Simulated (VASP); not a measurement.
Input of a VASP 6.6.1 run:

The input INCAR:

```
SYSTEM = Mo13HS26
ALGO = Normal
EDIFF = 1E-6
ENCUT = 520
GGA = PE
ISIF = 2
ISMEAR = 0
LASPH = .TRUE.
LCHARG = .FALSE.
LREAL = Auto
LUSENCCL = .FALSE.
LWAVE = .FALSE.
NBANDS = 196
NELECT = 338.0
NELM = 80
PREC = Accurate
SIGMA = 0.01
```

Contents of KPOINTS:

```
Automatic mesh
0
Gamma
  2 2 2
  0.5 0.5 0.5
```

Contents of POSCAR:

```
Mo13HS26
1.0
    1.5925883332      6.4363691201      7.4383206521
   -6.3703533327     -1.8389626057      7.4383206521
    4.7777649996     -4.5974065144      7.4383206521
Mo S H
13 26 1
Direct
    0.0743137832      0.6885326646      0.2351939795
    0.9983132592      0.9962109889      1.0031218565
    0.1525763536      0.3801279354      0.4651709498
    0.3048628622      0.7654703616      0.9275986568
    0.3826260744      0.4578883887      0.1575906604
    0.5307261091      0.8435095783      0.6223460623
    0.7681513239      0.9224190220      0.3056802730
    0.2281361507      0.0736489605      0.6959225219
    0.4602379271      0.1495802618      0.3882525776
    0.6133345125      0.5355164749      0.8493987803
    0.6902001879      0.2277987743      0.0798675436
    0.8472839770      0.6059696917      0.5433002871
    0.9209642200      0.3034043171      0.7733636440
    0.4775146031      0.0924302585      0.6385084319
    0.4020303369      0.3990956825      0.4070475051
    0.5540559706      0.7850010649      0.8695204025
    0.7097192182      0.1695836064      0.3290766371
    0.7836300584      0.8588975518      0.5585802511
    0.9400747394      0.2456898428      0.0224677295
    0.1704750255      0.3227049799      0.7150496128
    0.6321212287      0.4772151408      0.0989190061
    0.8636129485      0.5527873228      0.7921502062
    0.0170299225      0.9387672591      0.2525379678
    0.0944603479      0.6293224214      0.4846493313
    0.2473658468      0.0153738365      0.9454500056
    0.3237875398      0.7073428507      0.1770800713
    0.3356168834      0.9535128082      0.4976885905
    0.2622478292      0.2590764258      0.2667420166
    0.4127035359      0.6433644929      0.7308919735
    0.5680457242      0.0310914784      0.1876164115
    0.6503161086      0.7254758722      0.4256975901
    0.7997690085      0.1055589248      0.8821378863
    0.0302592598      0.1824599510      0.5747882700
    0.4918150204      0.3375276028      0.9587910963
    0.7226708367      0.4108710637      0.6533227166
    0.8782596875      0.7978988282      0.1105074837
    0.9558039972      0.4879291944      0.3431268872
    0.1072151347      0.8750535613      0.8052474299
    0.1838336069      0.5670574604      0.0371740015
    0.5886787620      0.6632884045      0.3656664636
```

Potentials or basis: VASP PAW PBE potentials, release 64 (Mo_sv, S, H).

Command:

```console
$ cat potpaw_PBE.64/Mo_sv/POTCAR potpaw_PBE.64/S/POTCAR potpaw_PBE.64/H/POTCAR > POTCAR
$ mpirun -np 1 vasp_std > vasp.out
```

Question: What does it give for the largest force?

Answer: 0.084 eV/Å.

Forces on the atoms (eV/Å):
```
Mo   0.001  0.001  0.002
Mo   0.001  0.001  0.000
Mo   0.000 -0.002 -0.001
Mo  -0.001  0.001  0.001
Mo   0.002 -0.002  0.001
Mo   0.002 -0.010  0.006
Mo  -0.006  0.004  0.009
Mo   0.003 -0.001  0.000
Mo  -0.003 -0.002  0.002
Mo   0.003 -0.002 -0.001
Mo   0.001 -0.001 -0.001
Mo   0.009  0.004  0.007
Mo   0.001 -0.001  0.002
S    0.002  0.000 -0.011
S    0.002  0.000 -0.010
S    0.001  0.002 -0.013
S    0.000 -0.001 -0.016
S    0.000  0.000 -0.009
S   -0.003  0.002 -0.014
S    0.001  0.001 -0.012
S   -0.003  0.000 -0.012
S    0.000  0.000 -0.013
S   -0.002 -0.001 -0.015
S   -0.001  0.001 -0.011
S    0.001 -0.002 -0.010
S   -0.003  0.002 -0.013
S    0.001  0.000  0.011
S    0.000 -0.001  0.012
S   -0.001  0.000  0.012
S    0.001  0.000  0.013
S   -0.001  0.002 -0.084
S    0.001  0.001  0.013
S   -0.001  0.000  0.012
S    0.000  0.000  0.011
S   -0.001  0.000  0.012
S    0.001 -0.001  0.012
S    0.000  0.000  0.011
S   -0.001 -0.001  0.012
S    0.003 -0.001  0.012
H   -0.010  0.006  0.069
```

Caveat: the cell carries a net charge on a neutralising background, which shifts energy and pressure; the cell differs from its parent crystal (with an interstitial atom, then relaxed in part).

Time and hardware: the PBE single point behind this (40 atoms in its input) took 3.4 min (wall time) on one NVIDIA H100 GPU, with one MPI rank of AMD EPYC 7R13 (Zen 3). The host and GPU were shared with other jobs, which can slow a run.
